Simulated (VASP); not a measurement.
Runs of VASP 6.6.1 on Nb. Symmetry: Fm-3m, No. 225, cubic system. Conventional cell: a = 4.230 Å, b = 4.230 Å, c = 4.230 Å, α = 90.00°, β = 90.00°, γ = 90.00°. Within 3.9 Å of Nb (site symmetry m-3m) lie 12 Nb at 2.99 Å. This isn't the form of Nb at room conditions, which is bcc.

```csv
fixed moment (μB),cutoff (eV),k mesh for the DOS,occupations for the DOS,pressure (GPa),moment (μB)
0.75,500,-,-,(a),0.75
0.2,500,-,-,-10.5,0.20
0.35,500,-,-,-10.6,0.35
-,400,20 × 20 × 20,tetrahedron,-,0.00
```

Alike in all rows: task single point; level LDA; potentials or basis VASP PAW LDA potentials, release 64 (Nb_sv); spin collinear; cell as given; k mesh 13 × 13 × 13; smearing fermi-dirac 0.05 eV.

**Question.** Fill in the values left out.

**Answer.** (a) -9.8.

Caveats: the cell stands under tension (at least some runs); the total moment is fixed, so each spin has its own Fermi level and the state may be an excited one (at least some runs).

Run times: 4 timed runs behind this took 15 to 99 s of wall time each, on one MPI rank of Intel Xeon (Emerald Rapids) or Intel Xeon 8481C. Launch command: `mpirun -np 1 vasp_std > vasp.out`. The hosts were shared with other jobs.
